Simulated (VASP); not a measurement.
# Si in VASP: a series of runs

Runs on Si. Level: PBE+D3(BJ). Tasks: single point.

Everything below comes from runs of VASP 6.6.1. Logs are shortened: lines on timing, memory, paths and dates and some standing lists are left out, and cuts for length are marked.

### Step 1. The cell of the first run

The cell holds a slab with vacuum, 4 atoms: a = 3.847 Å, b = 3.847 Å, c = 18.445 Å, α = 90.00°, β = 90.00°, γ = 120.00°.

### Step 2. Single point, PBE+D3(BJ) (layers slid over each other, then relaxed in part)

Input file INCAR:

```
SYSTEM = Si
PREC = Accurate
ENCUT = 400
EDIFF = 1E-6
ISMEAR = 0
SIGMA = 0.1
LREAL = .False.
LASPH = .True.
NELM = 120
ALGO = Normal
ISIF = 2
LWAVE = .False.
LCHARG = .False.
LDIPOL = .True.
IDIPOL = 3
DIPOL = 0.5 0.5 0.342
GGA = PE
IVDW = 12
NBANDS = 16
GGA_COMPAT = .False.
NELMDL = -8
```

Input file KPOINTS:

```
Automatic mesh
0
Gamma
  9 9 1
  0 0 0
```

Input file POSCAR:

```
Si
1.0
    3.8472023583      0.0000000000      0.0000000000
   -1.9236011791      3.3317749758      0.0000000000
    0.0000000000      0.0000000000     18.4446971457
Si
4
Direct
    0.3333333334      0.6666666667      0.2834478969
    0.6666666667      0.3333333333      0.2439725610
    0.1666666666      1.3333333333      0.4400808387
    0.5000000000      1.0000000000      0.4005958445
```

Potentials or basis: VASP PAW PBE potentials, release 64 (Si).

Run with:

```console
> cat potpaw_PBE.64/Si/POTCAR > POTCAR
> mpirun -np 1 vasp_std > vasp.out
```

OUTCAR:

```text
SYSTEM = Si
   PREC = Accurate
   ENCUT = 400
   EDIFF = 1E-6
   ISMEAR = 0
   LREAL = .False.
   LASPH = .True.
   NELM = 120
   ISIF = 2
   GGA = PE
   IVDW = 12
   NELMDL = -8
 IVDW          = 12

 ion  position               nearest neighbor table
   1  0.333  0.667  0.283-   2 2.34   2 2.34   2 2.34   4 2.43   3 3.10
   2  0.667  0.333  0.244-   1 2.34   1 2.34   1 2.34   4 3.09
   3  0.167  0.333  0.440-   4 2.34   4 2.34   4 2.34   1 3.10
   4  0.500  0.000  0.401-   3 2.34   3 2.34   3 2.34   1 2.43   2 3.09

  LATTYP: Found a hexagonal cell.
 ALAT       =     3.8472023583
 C/A-ratio  =     4.7943142647

  Lattice vectors:

 A1 = (   3.8472023583,   0.0000000000,   0.0000000000)
 A2 = (  -1.9236011791,   3.3317749758,   0.0000000000)
 A3 = (   0.0000000000,   0.0000000000,  18.4446971457)

Analysis of symmetry for initial positions (statically):
=====================================================================
 Subroutine PRICEL returns:
 Original cell was already a primitive cell.

 Routine SETGRP: Setting up the symmetry group for a
 hexagonal supercell.

 Subroutine GETGRP returns: Found  4 space group operations
 (whereof  2 operations were pure point group operations)
 out of a pool of 24 trial point group operations.

The static configuration has the point symmetry C_1h.
 The point group associated with its full space group is C_2h.

Analysis of symmetry for dynamics (positions and initial velocities):
=====================================================================
 Subroutine PRICEL returns:
 Original cell was already a primitive cell.

 Routine SETGRP: Setting up the symmetry group for a
 hexagonal supercell.

 Subroutine GETGRP returns: Found  4 space group operations
 (whereof  2 operations were pure point group operations)
 out of a pool of 24 trial point group operations.

The dynamic configuration has the point symmetry C_1h.
 The point group associated with its full space group is C_2h.

 Subroutine INISYM returns: Found  4 space group operations
 (whereof  2 operations are pure point group operations),
 and found     1 'primitive' translations

----------------------------------------------------------------------------------------

                                     Primitive cell

  volume of cell :     236.4244

  direct lattice vectors                    reciprocal lattice vectors
[... 100 lines left out ...]
   PSTRESS=    0.0 pullay stress
   NELECT =      16.0000    total number of electrons
   NUPDOWN=      -1.0000    fix difference up-down
   EMIN   =  10.00;   EMAX   =-10.00  energy-range for DOS
   EFERMI =   0.00;   METHOD = LEGACY
   ISMEAR =     0;   SIGMA  =   0.10  broadening in eV -4-tet -1-fermi 0-gaus
   EFERMI_NEDOS =   21; number of points for ismear=-14 and -15
   IALGO  =     38    algorithm
   IMIX   =      4    mixing-type and parameters
     AMIX     =   0.40;   BMIX     =  1.00
     AMIX_MAG =   1.60;   BMIX_MAG =  1.00
  volume/ion in A,a.u.               =      59.11       398.87
  Fermi-wavevector in a.u.,A,eV,Ry     =   0.667141  1.260713  6.055636  0.445077
  Thomas-Fermi vector in A             =   1.741657
   LORBIT       =      0    0 simple, 1 ext, 2 COOP (PROOUT), +10 PAW based schemes
   GGA     = PE    functional components
   LHFCALC =     F    Hartree Fock is set to
   AEXX    =    0.0000 exact exchange contribution
   IVDW    =    12    specifies the selected vdW correction
   LEPSILON=     F    determine dielectric tensor
   LRPA    =     F    only Hartree local field effects (RPA)
 non-spin polarized calculation
 Gauss-broadening in eV      SIGMA  =   0.10
  energy-cutoff  :      400.00
  volume of cell :      236.42
 maximum number of plane-waves:      4311
 NGX is ok and might be reduce to    28

 dipolmoment           0.000000      0.000000     -0.000001 electrons x Angstroem

 number of electron      16.0000000 magnetization

 dipolmoment           0.000000      0.000000      0.000749 electrons x Angstroem

 Free energy of the ion-electron system (eV)
  ---------------------------------------------------
  ext. energy  EPLUGINS =         0.00000000
  ---------------------------------------------------
  free energy    TOTEN  =       -19.68394518 eV

  energy without entropy =      -19.68184032  energy(sigma->0) =      -19.68289275

 E-fermi :  -1.2279     XC(G=0):  -3.9571

 val. band max:       -1.3003688888   @ k =  -0.4444   0.2222   0.0000
 cond. band min:      -1.1653039568   @ k =   0.0000   0.3333   0.0000
 fundamental gap:      0.1350649320
 Fermi energy:        -1.2279450715

 k-point     1 :       0.0000    0.0000    0.0000
  band No.  band energies     occupation
      1     -13.0592      2.00000
      2     -11.3692      2.00000
      3      -6.3131      2.00000
      4      -2.5157      2.00000
      5      -2.2511      2.00000
      6      -2.2476      2.00000
[... 433 lines left out ...]
      3      -8.1913      2.00000
      4      -7.8527      2.00000
      5      -5.5146      2.00000
      6      -4.6524      2.00000
[... 8 lines left out ...]
     15       5.0440      0.00000
     16       5.2530      0.00000

 [... further k-points ...]

------------------------ aborting loop because EDIFF is reached ----------------------------------------

 vacuum level on the upper side and lower side of the slab       (xc-potential included)        -0.095        -0.106

 Edisp (eV)   -1.03246

 E8    (eV) :    -0.4503

  FORCE on cell =-STRESS in cart. coord.  units (eV):
  Direction    XX          YY          ZZ          XY          YZ          ZX
  --------------------------------------------------------------------------------------
  -------------------------------------------------------------------------------------
  Total      -0.54692    -1.16141    -0.05341    -0.00000     0.19846     0.00000
  in kB      -3.70634    -7.87052    -0.36194    -0.00000     1.34492     0.00000
  external pressure =       -3.98 kB  Pullay stress =        0.00 kB

 VOLUME and BASIS-vectors are now :
 -----------------------------------------------------------------------------
  energy-cutoff  :      400.00
  volume of cell :      236.42
      direct lattice vectors                 reciprocal lattice vectors
     3.847202358  0.000000000  0.000000000     0.259929140  0.150070159  0.000000000
    -1.923601179  3.331774976  0.000000000     0.000000000  0.300140318  0.000000000
     0.000000000  0.000000000 18.444697146     0.000000000  0.000000000  0.054216125

 POSITION                                       TOTAL-FORCE (eV/Angst)
 -----------------------------------------------------------------------------------
      0.00000      2.22118      5.22811        -0.000000     -0.195111      0.000471
      1.92360      1.11059      4.50000         0.000000      0.061707      0.008751
     -0.00000      1.11059      8.11716        -0.000000     -0.061707     -0.008751
      1.92360      0.00000      7.38887         0.000000      0.195111     -0.000471
 -----------------------------------------------------------------------------------
    total drift:                               -0.000000     -0.002551      0.040456

  FREE ENERGIE OF THE ION-ELECTRON SYSTEM (eV)
  ---------------------------------------------------
  free  energy   TOTEN  =       -20.7164009149 eV

  energy  without entropy=      -20.7142960495  energy(sigma->0) =      -20.71534848

 vacuum level on the upper side and lower side of the slab         3.575         3.563
```

Wall time 99 s (1 thread of Intel Xeon 8481C, shared host); peak memory 0.3 GiB.

What came out:

```
Free energy                : -20.7164 eV
Largest force              : 0.195 eV/Å
Band gap on the k mesh     : 0.14 eV (least direct gap 0.24 eV)
Dispersion energy per atom : -0.258 eV
```

Forces on the atoms (eV/Å):
```
Si   0.000 -0.195  0.000
Si   0.000  0.062  0.009
Si   0.000 -0.062 -0.009
Si   0.000  0.195  0.000
```

Caveat: the cell differs from its parent crystal (layers slid over each other, then relaxed in part).

### Step 3. Single point, PBE+D3(BJ) (layers slid over each other, then relaxed in part)

Input file INCAR:

```
PREC     = Accurate       # precision mode
ENCUT    = 400            # plane-wave cutoff, eV
EDIFF    = 1E-6           # SCF threshold, eV
ISMEAR   = 0              # smearing method
SIGMA    = 0.1            # smearing width, eV
LREAL    = False          # projectors in reciprocal space
LASPH    = True           # aspherical terms in the spheres
NELM     = 120            # most SCF steps
ALGO     = Normal         # electronic algorithm
ISIF     = 2              # what is computed and relaxed
LWAVE    = False          # write WAVECAR
LCHARG   = False          # write CHGCAR
LDIPOL   = True         
IDIPOL   = 3            
DIPOL    = 0.5 0.5 0.340
GGA      = PE             # functional
IVDW     = 12             # dispersion correction
NBANDS   = 16             # bands
GGA_COMPAT= False        
NELMDL   = -8
```

Input file KPOINTS:

```
Automatic mesh
0
Gamma
  9 9 1
```

Input file POSCAR:

```
Si
1.0
    3.8472023583      0.0000000000      0.0000000000
   -1.9236011791      3.3317749758      0.0000000000
    0.0000000000      0.0000000000     18.4446971457
Si
4
Direct
    0.3333333333      0.6666666666      0.2887051744
    0.6666666667      0.3333333334      0.2439725610
    0.0000000000      1.5000000000      0.4359980005
    0.3333333333      1.1666666666      0.3912677094
```

Potentials or basis: VASP PAW PBE potentials, release 64 (Si).

Run with:

```console
> cat potpaw_PBE.64/Si/POTCAR > POTCAR
> mpirun -np 1 vasp_std > vasp.out
```

Run time: 2.7 min. Hardware: 1 thread of Intel Xeon 8481C, shared host; peak memory 0.3 GiB.

Results (log left out):

* Free energy: -20.5279 eV
* Largest force: 0.389 eV/Å
* Band gap on the k mesh: zero (bands 8 and 9 overlap by 0.51 eV)
* Dispersion energy per atom: -0.258 eV

Forces on the atoms (eV/Å):
```
Si  -0.337 -0.194 -0.003
Si  -0.140 -0.081  0.009
Si   0.140  0.081 -0.009
Si   0.337  0.194  0.003
```

Levels at points of the mesh, in eV from the Fermi level:
```tsv
k point	band 5	band 6	band 7	band 8	band 9	band 10	band 11	band 12
(0.00, 0.00, 0.00)	-1.16	-1.08	-0.61	-0.24	1.41	2.06	2.46	2.87
```

Caveat: the cell differs from its parent crystal (layers slid over each other, then relaxed in part).

The gap in the log of VASP goes by the Fermi energy; the results here count the filled bands.